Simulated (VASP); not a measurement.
Write the native input for VASP 6.6.1 that does the following.

```
Task                   : relaxation of cell and atoms
Functional             : PBE
Potentials or basis    : VASP PAW PBE potentials, release 64 (Ba_sv, Sm_3, O), 4f in core
Cutoff                 : 600 eV
k mesh                 : 8 × 8 × 8
Occupations            : gaussian, width 0.1 eV
Spin                   : no spin polarisation
Dipole correction      : no
Further INCAR settings : ALGO = Normal; EDIFF = 1e-07; IBRION = 2; EDIFFG = -0.01; NSW = 100; ISIF = 3
```

The structure of BaSm3O lies in POSCAR:

```
BaSm3O
1.0
    5.1183502549      0.0000000000      0.0000000000
    0.0000000000      5.1183502549      0.0000000000
    0.0000000000      0.0000000000      5.2582586735
Ba Sm O
1 3 1
Direct
    0.5000000000      0.5000000000      0.0000000000
    0.5000000000      0.0000000000      0.5000000000
    0.0000000000      0.5000000000      0.5000000000
    0.0000000000      0.0000000000      0.0000000000
    0.0000000000      0.0000000000      0.5000000000
```

The cell was generated, and may not be a known phase.

One way to write it, as run:

INCAR

```
SYSTEM = BaSm3O
PREC = Accurate
ENCUT = 600
EDIFF = 1E-7
ISMEAR = 0
SIGMA = 0.1
LREAL = .False.
LASPH = .True.
NELM = 200
ALGO = Normal
ISIF = 3
LWAVE = .False.
LCHARG = .False.
GGA = PE
IBRION = 2
NSW = 100
EDIFFG = -0.01
GGA_COMPAT = .False.
NELMIN = 4
LMAXMIX = 6
```

KPOINTS

```
Automatic mesh
0
Gamma
  8 8 8
  0 0 0
```

Potentials or basis: VASP PAW PBE potentials, release 64 (Ba_sv, Sm_3, O), 4f in core.

Run with:

```bash
$ cat potpaw_PBE.64/Ba_sv/POTCAR potpaw_PBE.64/Sm_3/POTCAR potpaw_PBE.64/O/POTCAR > POTCAR
$ mpirun -np 1 vasp_std > vasp.out
```

Results of the run:

```json
{
 "Relaxed volume": "27.76 Å³/atom",
 "Relaxed cell": "a = 5.170 Å, b = 5.170 Å, c = 5.194 Å, α = 90.00°, β = 90.00°, γ = 90.00°",
 "Space group after relaxing (to 0.1 Å)": "Pm-3m (No. 221)",
 "Energy gained by relaxing": "0.7 meV/atom",
 "Ionic steps": "6",
 "Pressure after relaxing": "0.0 GPa",
 "Band gap on the k mesh": "zero (an odd number of electrons rules out a gap without spin polarisation)"
}
```

Caveat: spin-orbit coupling is left out, which moves the levels of the heavy elements; the 4f electrons are frozen in the core, so they carry no moment and show no levels; an odd number of electrons without spin polarisation forces a metal; a magnetic or distorted state may lie lower; the run has no spin polarisation.

It took 9.4 min on 1 thread of Intel(R) Xeon(R) 6975P-C (Granite Rapids), on a shared host, peak memory 0.53 GiB.
